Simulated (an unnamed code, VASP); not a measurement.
## Two plane-wave programs on TiO2

Contents of INCAR:

```
PREC = Accurate
ENCUT = 520
EDIFF = 1E-6
ISMEAR = 0
SIGMA = 0.05
LREAL = F
LASPH = T
NELM = 150
ALGO = Normal
ISIF = 2
LWAVE = F
LCHARG = T
LMAXMIX = 4
LDAU = T
LDAUTYPE = 2
LDAUL = 2 -1
LDAUU = 4 0
LDAUJ = 0 0
LDAUPRINT = 1
GGA = PE
LELF = T
LVHAR = T
NBANDS = 33
```

File KPOINTS:

```
regular mesh
0
Gamma
  6 6 10
```

The input POSCAR:

```
TiO2
1.0
    4.6403824120      0.0000000000      0.0000000000
    0.0000000000      4.6403824120      0.0000000000
    0.0000000000      0.0000000000      3.0063836717
Ti O
2 4
Direct
    0.0000000000      0.0000000000     -0.0349256820
    0.5000000000      0.5000000000      0.5349256820
    0.3056475955      0.3056475955      0.0041071685
    0.1943524045      0.8056475955      0.4958928315
    0.6943524045      0.6943524045      0.0041071685
    0.8056475955      0.1943524045      0.4958928315
```

Input for the unnamed code:

```yaml
crystal:
  lattice:
    - [4.640382412, 0.0, 0.0]
    - [0.0, 4.640382412, 0.0]
    - [0.0, 0.0, 3.0063836717]
  atoms:
    - { symbol: Ti, position: [0.0, 0.0, -0.034925682] }
    - { symbol: Ti, position: [0.5, 0.5, 0.534925682] }
    - { symbol: O, position: [0.3056475955, 0.3056475955, 0.0041071685] }
    - { symbol: O, position: [0.1943524045, 0.8056475955, 0.4958928315] }
    - { symbol: O, position: [0.6943524045, 0.6943524045, 0.0041071685] }
    - { symbol: O, position: [0.8056475955, 0.1943524045, 0.4958928315] }
basis:
  ecutwfc: 420
kpoints:
  mp_grid: { grid: [6, 6, 10] }
hamiltonian:
  xc: pbe
  hubbard: { sites: [{ species: Ti, l: d, u_eff: 4.0 }] }
scf:
  occupations: { method: gaussian, width: 0.05 }
output:
  forces: true
  stress: true
  eigenvalues: true
```

Change from the starting cell: mode 4 (129.8 1/cm) frozen in, largest displacement +0.105 Å.

Alike in both runs: task single point; functional PBE; k mesh 6 × 6 × 10; occupations gaussian, width 0.05 eV; no spin polarisation; Hubbard terms Ti d U = 4.0 eV.

|  | VASP | unnamed code |
| --- | --- | --- |
| version | VASP 6.6.1 | unnamed code |
| potentials or method | VASP PAW PBE potentials, release 64 (Ti_sv, O) | scalar-relativistic, plane waves, PAW |
| plane-wave cutoff (eV) | 520 | 420 |
| valence electrons in the cell | 48 | 48 |

```csv
,VASP,unnamed code,unnamed code less VASP
gap on the k mesh at the Fermi level (eV),2.43,2.38,-0.051
least direct gap on the mesh (eV),2.45,2.43,-0.018
pressure (GPa),5.2,1.1,-4.17
"traceless stress, the component that is largest in VASP (GPa)",0.99,0.43,-0.561
rms of the force components (eV/Å),0.278,0.133,-0.1453
```

The programs project onto different local orbitals, so the same U acts differently, and such runs can settle in different states. Atom by atom the forces differ by 0.157 eV/Å (rms over components).

How long it took:

- unnamed code: 18 s of wall time on 2 threads of an Intel Xeon at 2.5 GHz (Skylake/Cascade Lake), started by `dft run input.yaml --threads 2 --pin off --max-ram 5120MiB --backend cpu --events-out ev --progress --plain --runs-dir out`.

Each time is that of a single run on a host shared with other jobs, which can slow it. A run may also have computed things that aren't shown. The unnamed code was a development build.
